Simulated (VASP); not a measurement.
# AlGa3N4 (Cmm2) in VASP: notebook

AlGa3N4 is run at these levels: LDA; tasks: single point.

All numbers are computed with VASP 6.6.1; they aren't measurements. Logs are shortened: lines on timing, memory, paths and dates and some standing lists are left out, and cuts for length are marked.

## Step 1: The cell of the first run

It takes space group Cmm2 (No. 35, orthorhombic). The conventional cell has a = 6.324 Å, b = 6.324 Å, c = 4.472 Å, α = 90.00°, β = 90.00°, γ = 90.00°. Al (site symmetry mm2) has 4 N at 1.89 Å within 2.5 Å. Within 2.5 Å of Ga (site symmetry mm2) lie 4 N at 1.90 to 2.01 Å. Ga (site symmetry 2) has 4 N at 1.95 Å within 2.6 Å. Within 2.5 Å of N (site symmetry m) lie 1 Al at 1.89 Å and 3 Ga at 1.95 to 2.01 Å. Within 2.5 Å of N (site symmetry m) lie 1 Al at 1.89 Å and 3 Ga at 1.90 to 1.95 Å.

## Step 2: Single point, LDA (atom 2 (Ga) moved -0.100 Å along Cartesian [0 0 1])

The input, INCAR:

```
SYSTEM = AlGa3N4
PREC = Accurate
ENCUT = 520
EDIFF = 1E-6
ISMEAR = 0
SIGMA = 0.05
LREAL = .FALSE.
LASPH = .TRUE.
NELM = 100
ALGO = Normal
ISIF = 2
LWAVE = .FALSE.
LCHARG = .FALSE.
NBANDS = 41
```

The input, KPOINTS:

```
regular mesh
0
G
  6 6 6
  0 0 0
```

The input, POSCAR:

```
AlGa3N4
1.0
    4.4716853600      0.0000000000      0.0000000000
    0.0000000000      4.4716853600      0.0000000000
    0.0000000000      0.0000000000      4.4716853600
Al Ga N
1 3 4
Direct
    0.0000000000      0.0000000000      0.0000000000
    0.5000000000      0.5000000000     -0.0223629330
    0.5000000000      0.0000000000      0.5000000000
    0.0000000000      0.5000000000      0.5000000000
    0.7557144200      0.7557144200      0.2442855800
    0.7557144200      0.2442855800      0.7557144200
    0.2442855800      0.7557144200      0.7557144200
    0.2442855800      0.2442855800      0.2442855800
```

Potentials or basis: VASP PAW LDA potentials, release 64 (Al, Ga_d, N).

The run is started by

```sh
> cat potpaw_LDA.64/Al/POTCAR potpaw_LDA.64/Ga_d/POTCAR potpaw_LDA.64/N/POTCAR > POTCAR
> mpirun -np 1 vasp_std > vasp.out
```

OUTCAR:

```text
SYSTEM = AlGa3N4
   PREC = Accurate
   ENCUT = 520
   EDIFF = 1E-6
   ISMEAR = 0
   LREAL = .FALSE.
   LASPH = .TRUE.
   NELM = 100
   ISIF = 2

 ion  position               nearest neighbor table
   1  0.000  0.000  0.000-   5 1.89   6 1.89   7 1.89   8 1.89
   2  0.500  0.500  0.978-   6 1.90   7 1.90   5 2.01   8 2.01
   3  0.500  0.000  0.500-   5 1.95   6 1.95   7 1.95   8 1.95
   4  0.000  0.500  0.500-   5 1.95   6 1.95   7 1.95   8 1.95
   5  0.756  0.756  0.244-   1 1.89   3 1.95   4 1.95   2 2.01
   6  0.756  0.244  0.756-   1 1.89   2 1.90   3 1.95   4 1.95
   7  0.244  0.756  0.756-   1 1.89   2 1.90   3 1.95   4 1.95
   8  0.244  0.244  0.244-   1 1.89   3 1.95   4 1.95   2 2.01

  LATTYP: Found a simple cubic cell.
 ALAT       =     4.4716853600

  Lattice vectors:

 A1 = (   4.4716853600,   0.0000000000,   0.0000000000)
 A2 = (   0.0000000000,   4.4716853600,   0.0000000000)
 A3 = (   0.0000000000,   0.0000000000,   4.4716853600)

Analysis of symmetry for initial positions (statically):
=====================================================================
 Subroutine PRICEL returns:
 Original cell was already a primitive cell.

 Routine SETGRP: Setting up the symmetry group for a
 simple cubic supercell.

 Subroutine GETGRP returns: Found  4 space group operations
 (whereof  4 operations were pure point group operations)
 out of a pool of 48 trial point group operations.

The static configuration has the point symmetry C_2v.

Analysis of symmetry for dynamics (positions and initial velocities):
=====================================================================
 Subroutine PRICEL returns:
 Original cell was already a primitive cell.

 Routine SETGRP: Setting up the symmetry group for a
 simple cubic supercell.

 Subroutine GETGRP returns: Found  4 space group operations
 (whereof  4 operations were pure point group operations)
 out of a pool of 48 trial point group operations.

The dynamic configuration has the point symmetry C_2v.

 Subroutine INISYM returns: Found  4 space group operations
 (whereof  4 operations are pure point group operations),
 and found     1 'primitive' translations

----------------------------------------------------------------------------------------

                                     Primitive cell

  volume of cell :      89.4157

  direct lattice vectors                    reciprocal lattice vectors
     4.471685360  0.000000000  0.000000000     0.223629330  0.000000000  0.000000000
     0.000000000  4.471685360  0.000000000     0.000000000  0.223629330  0.000000000
     0.000000000  0.000000000  4.471685360     0.000000000  0.000000000  0.223629330

  length of vectors
     4.471685360  4.471685360  4.471685360     0.223629330  0.223629330  0.223629330

  position of ions in fractional coordinates (direct lattice)
     0.000000000  0.000000000  0.000000000
     0.500000000  0.500000000  0.977637067
     0.500000000  0.000000000  0.500000000
     0.000000000  0.500000000  0.500000000
     0.755714420  0.755714420  0.244285580
     0.755714420  0.244285580  0.755714420
     0.244285580  0.755714420  0.755714420
     0.244285580  0.244285580  0.244285580

  ion indices of the primitive-cell ions
   primitive index   ion index
                 1           1
                 2           2
                 3           3
                 4           4
                 5           5
                 6           6
                 7           7
                 8           8

----------------------------------------------------------------------------------------

 KPOINTS: regular mesh

Automatic generation of k-mesh.
 Grid dimensions read from file:
 generate k-points for:    6    6    6

 Generating k-lattice:

  Cartesian coordinates                     Fractional coordinates (reciprocal lattice)
     0.037271555  0.000000000  0.000000000     0.166666667  0.000000000  0.000000000
     0.000000000  0.037271555  0.000000000     0.000000000  0.166666667  0.000000000
     0.000000000  0.000000000  0.037271555     0.000000000  0.000000000  0.166666667

  Length of vectors
     0.037271555  0.037271555  0.037271555

  Shift w.r.t. Gamma in fractional coordinates (k-lattice)
     0.000000000  0.000000000  0.000000000

 Subroutine IBZKPT returns following result:
 ===========================================

 Found     52 irreducible k-points:

 Following reciprocal coordinates:
            Coordinates               Weight
  0.000000  0.000000  0.000000      1.000000
  0.166667  0.000000  0.000000      4.000000
  0.000000  0.000000  0.166667      2.000000
  0.333333  0.000000  0.000000      4.000000
  0.000000  0.000000  0.333333      2.000000
  0.500000  0.000000  0.000000      2.000000
[... 16 lines left out ...]
  0.333333  0.000000  0.500000      4.000000
  0.500000  0.500000  0.000000      1.000000
 [... further k-points ...]
   k-points           NKPTS =     52   k-points in BZ     NKDIM =     52   number of bands    NBANDS=     41
   number of dos      NEDOS =    301   number of ions     NIONS =      8
   total plane-waves  NPLWV =  46656
   dimension x,y,z NGX =    36 NGY =   36 NGZ =   36
   dimension x,y,z NGXF=    72 NGYF=   72 NGZF=   72
   ions per type =               1   3   4
   NGX,Y,Z   is equivalent  to a cutoff of  13.38, 13.38, 13.38 a.u.
   NGXF,Y,Z  is equivalent  to a cutoff of  26.77, 26.77, 26.77 a.u.
 SYSTEM =  AlGa3N4
   PREC   = accura    normal or accurate (medium, high low for compatibility)
   ISTART =      0    job   : 0-new  1-cont  2-samecut
   ICHARG =      2    charge: 1-file 2-atom 10-const
   ISPIN  =      1    spin polarized calculation?
   LNONCOLLINEAR =      F non collinear calculations
   LSORBIT =      F    spin-orbit coupling
   LASPH  =      T    aspherical Exc in radial PAW
   ENCUT  =  520.0 eV  38.22 Ry    6.18 a.u.   8.31  8.31  8.31*2*pi/ulx,y,z
   NELM   =    100;   NELMIN=  2; NELMDL= -5     # of ELM steps
   EDIFF  = 0.1E-05   stopping-criterion for ELM
   LREAL  =      F    real-space projection
   EDIFFG = 0.1E-04   stopping-criterion for IOM
   NSW    =      0    number of steps for IOM
   IBRION =     -1    ionic relax: 0-MD 1-quasi-New 2-CG
   NFREE  =      0    steps in history (QN), initial steepest desc. (CG)
   ISIF   =      2    stress and relaxation
   ISYM   =      2    0-nonsym 1-usesym 2-fastsym
   POTIM  = 0.5000    time-step for ionic-motion
   TEBEG  =    0.0;   TEEND  =   0.0 temperature during run
   PSTRESS=    0.0 pullay stress
   NELECT =      62.0000    total number of electrons
   NUPDOWN=      -1.0000    fix difference up-down
   EMIN   =  10.00;   EMAX   =-10.00  energy-range for DOS
   EFERMI =   0.00;   METHOD = LEGACY
   ISMEAR =     0;   SIGMA  =   0.05  broadening in eV -4-tet -1-fermi 0-gaus
   EFERMI_NEDOS =   21; number of points for ismear=-14 and -15
   IALGO  =     38    algorithm
   IMIX   =      4    mixing-type and parameters
     AMIX     =   0.40;   BMIX     =  1.00
     AMIX_MAG =   1.60;   BMIX_MAG =  1.00
  volume/ion in A,a.u.               =      11.18        75.43
  Fermi-wavevector in a.u.,A,eV,Ry     =   1.448997  2.738207 28.566688  2.099592
  Thomas-Fermi vector in A             =   2.566774
   LORBIT       =      0    0 simple, 1 ext, 2 COOP (PROOUT), +10 PAW based schemes
   GGA     = CA    functional components
   LHFCALC =     F    Hartree Fock is set to
   AEXX    =    0.0000 exact exchange contribution
   IVDW    =     0    specifies the selected vdW correction
   LEPSILON=     F    determine dielectric tensor
   LRPA    =     F    only Hartree local field effects (RPA)
 non-spin polarized calculation
 Gauss-broadening in eV      SIGMA  =   0.05
  energy-cutoff  :      520.00
  volume of cell :       89.42
 maximum number of plane-waves:      2469
 NGX is ok and might be reduce to    36

 number of electron      61.9999974 magnetization

 Free energy of the ion-electron system (eV)
  ---------------------------------------------------
  ext. energy  EPLUGINS =         0.00000000
  ---------------------------------------------------
  free energy    TOTEN  =       -58.08012674 eV

  energy without entropy =      -58.08012674  energy(sigma->0) =      -58.08012674

 E-fermi :   5.4494     XC(G=0): -11.9258

 val. band max:        5.1999110879   @ k =   0.0000   0.0000   0.0000
 cond. band min:       7.4881732961   @ k =   0.0000   0.0000   0.0000
 fundamental gap:      2.2882622082
 Fermi energy:         5.4493526530

 k-point     1 :       0.0000    0.0000    0.0000
  band No.  band energies     occupation
      1     -10.4159      2.00000
      2      -9.3676      2.00000
      3      -9.2134      2.00000
      4      -9.0987      2.00000
      5      -8.1305      2.00000
      6      -8.1155      2.00000
[... 33 lines left out ...]
     40      15.8390      0.00000
     41      15.8408      0.00000

 k-point     2 :       0.1667    0.0000    0.0000
  band No.  band energies     occupation
      1     -10.3067      2.00000
      2      -9.3867      2.00000
      3      -9.2108      2.00000
      4      -9.1064      2.00000
      5      -8.1256      2.00000
      6      -8.1138      2.00000
[... 33 lines left out ...]
     40      16.0143      0.00000
     41      16.0683      0.00000

 k-point     3 :       0.0000    0.0000    0.1667
  band No.  band energies     occupation
      1     -10.3095      2.00000
      2      -9.3689      2.00000
      3      -9.2336      2.00000
      4      -9.0984      2.00000
      5      -8.1266      2.00000
      6      -8.1069      2.00000
[... 33 lines left out ...]
     40      15.9710      0.00000
     41      16.0585      0.00000

 k-point     4 :       0.3333    0.0000    0.0000
  band No.  band energies     occupation
      1     -10.0211      2.00000
      2      -9.4658      2.00000
      3      -9.2015      2.00000
      4      -9.1318      2.00000
      5      -8.1074      2.00000
      6      -8.0891      2.00000
[... 825 lines left out ...]
     40      14.7247      0.00000
     41      14.9433      0.00000

 k-point    23 :       0.3333    0.0000    0.5000
  band No.  band energies     occupation
      1      -9.6889      2.00000
      2      -9.4505      2.00000
      3      -9.3015      2.00000
      4      -9.1307      2.00000
      5      -8.1053      2.00000
      6      -8.0888      2.00000
[... 33 lines left out ...]
     40      14.7056      0.00000
     41      14.9256      0.00000

 k-point    24 :       0.5000    0.5000    0.0000
  band No.  band energies     occupation
      1      -9.6130      2.00000
      2      -9.5096      2.00000
      3      -9.2151      2.00000
      4      -9.1845      2.00000
      5      -8.0980      2.00000
      6      -8.0945      2.00000
[... 33 lines left out ...]
     40      14.8367      0.00000
     41      14.8675      0.00000

 [... further k-points ...]
[... 5 lines left out ...]
  --------------------------------------------------------------------------------------
  -------------------------------------------------------------------------------------
  Total       -2.4924263     -2.4924263     -2.7858819     -0.7243974      0.0000000      0.0000000
  in kB      -44.6600489    -44.6600489    -49.9182757    -12.9799711      0.0000000      0.0000000
  external PRESSURE =     -46.4127912 kB  Pullay stress =       0.0000000 kB

 VOLUME and BASIS-vectors are now :
 -----------------------------------------------------------------------------
  energy-cutoff  :      520.00
  volume of cell :       89.42
      direct lattice vectors                 reciprocal lattice vectors
     4.471685360  0.000000000  0.000000000     0.223629330  0.000000000  0.000000000
     0.000000000  4.471685360  0.000000000     0.000000000  0.223629330  0.000000000
     0.000000000  0.000000000  4.471685360     0.000000000  0.000000000  0.223629330

 POSITION                                       TOTAL-FORCE (eV/Angst)
 -----------------------------------------------------------------------------------
      0.00000      0.00000      0.00000         0.000000      0.000000      0.307156
      2.23584      2.23584      4.37169         0.000000      0.000000      1.686452
      2.23584      0.00000      2.23584         0.000000      0.000000     -0.446887
      0.00000      2.23584      2.23584         0.000000      0.000000     -0.446887
      3.37932      3.37932      1.09237        -0.242691     -0.242691     -0.163198
      3.37932      1.09237      3.37932         0.162713     -0.162713     -0.386720
      1.09237      3.37932      3.37932        -0.162713      0.162713     -0.386720
      1.09237      1.09237      1.09237         0.242691      0.242691     -0.163198
 -----------------------------------------------------------------------------------
    total drift:                               -0.000000     -0.000000      0.000233

  FREE ENERGIE OF THE ION-ELECTRON SYSTEM (eV)
  ---------------------------------------------------
  free  energy   TOTEN  =       -58.0801267436 eV

  energy  without entropy=      -58.0801267436  energy(sigma->0) =      -58.08012674
```

It took 3.2 min on 1 thread of Intel Xeon Platinum 8488C (Sapphire Rapids), shared host; peak memory 0.27 GiB.

What came out:

- Free energy: -58.0801 eV
- Pressure: -4.6 GPa
- Largest force: 1.686 eV/Å
- Band gap on the k mesh: 2.29 eV

Forces in eV/Å, atoms in the order of the input:
```
Al   0.000  0.000  0.307
Ga   0.000  0.000  1.686
Ga   0.000  0.000 -0.447
Ga   0.000  0.000 -0.447
N   -0.243 -0.243 -0.163
N    0.163 -0.163 -0.387
N   -0.163  0.163 -0.387
N    0.243  0.243 -0.163
```

Stress tensor (GPa, compression positive):
```
-4.47 -1.30  0.00
-1.30 -4.47  0.00
 0.00  0.00 -4.99
```

Caveat: the cell differs from its parent crystal (atom 2 (Ga) moved -0.100 Å along Cartesian [0 0 1]); the cell stands under tension; forces of over 1 eV/Å act on the atoms, so gaps and moduli don't describe the material at rest.

## Step 3: Single point, LDA (atom 2 (Ga) moved +0.075 Å along Cartesian [0 0 1])

The input, INCAR:

```
SYSTEM = AlGa3N4
PREC = Accurate
ENCUT = 520
EDIFF = 1E-6
ISMEAR = 0
SIGMA = 0.05
LREAL = .False.
LASPH = .True.
NELM = 80
ALGO = Normal
ISIF = 2
LWAVE = .False.
LCHARG = .True.
GGA = CA
LELF = .True.
LVHAR = .True.
NBANDS = 41
```

The input, KPOINTS:

```
Automatic mesh
0
Gamma
  6 6 6
  0 0 0
```

Changes to POSCAR since step 2:

```diff
@@ -9,3 +9,3 @@
     0.0000000000      0.0000000000      0.0000000000
-    0.5000000000      0.5000000000     -0.0223629330
+    0.5000000000      0.5000000000      0.0167721997
     0.5000000000      0.0000000000      0.5000000000
```

Potentials or basis: VASP PAW LDA potentials, release 64 (Al, Ga_d, N).

The run is started by

```sh
> cat potpaw_LDA.64/Al/POTCAR potpaw_LDA.64/Ga_d/POTCAR potpaw_LDA.64/N/POTCAR > POTCAR
> mpirun -np 1 vasp_std > vasp.out
```

Run time: 3.6 min. Hardware: 1 thread of Intel Xeon Platinum 8488C (Sapphire Rapids), shared host; peak memory 0.27 GiB.

It converged, with:

* Free energy: -58.1171 eV
* Pressure: -4.7 GPa
* Largest force: 1.269 eV/Å
* Band gap on the k mesh: 2.31 eV

Forces on the atoms (eV/Å):
```
Al   0.000  0.000 -0.231
Ga   0.000  0.000 -1.269
Ga   0.000  0.000  0.335
Ga   0.000  0.000  0.335
N    0.091  0.091  0.308
N   -0.212  0.212  0.107
N    0.212 -0.212  0.107
N   -0.091 -0.091  0.308
```

Stress tensor (GPa, compression positive):
```
-4.63  0.97  0.00
 0.97 -4.63  0.00
 0.00  0.00 -4.93
```

Levels at points of the mesh, in eV from the valence-band top:
```
           k point  band 27  band 28  band 29  band 30  band 31  band 32  band 33  band 34  band 35  band 36
(0.00, 0.00, 0.00)    -2.47    -2.42    -0.06    -0.03     0.00     2.31     3.14     3.34     3.51     6.29
(0.50, 0.00, 0.00)    -2.82    -1.51    -1.50    -1.22    -1.22     4.79     4.90     6.12     6.12     7.50
(0.00, 0.00, 0.50)    -2.85    -1.68    -1.43    -1.25    -1.13     4.74     4.98     5.98     6.22     7.50
(0.50, 0.50, 0.00)    -3.06    -1.16    -1.04    -0.80    -0.62     6.50     6.71     6.72     7.16     7.24
(0.00, 0.50, 0.50)    -2.97    -1.03    -0.99    -0.96    -0.62     6.50     6.72     6.74     7.12     7.19
(0.50, 0.50, 0.50)    -0.84    -0.81    -0.76    -0.65    -0.59     4.83     4.84     4.86     6.10     8.69
```

Caveat: the cell differs from its parent crystal (atom 2 (Ga) moved +0.075 Å along Cartesian [0 0 1]); the cell stands under tension; forces of over 1 eV/Å act on the atoms, so gaps and moduli don't describe the material at rest.
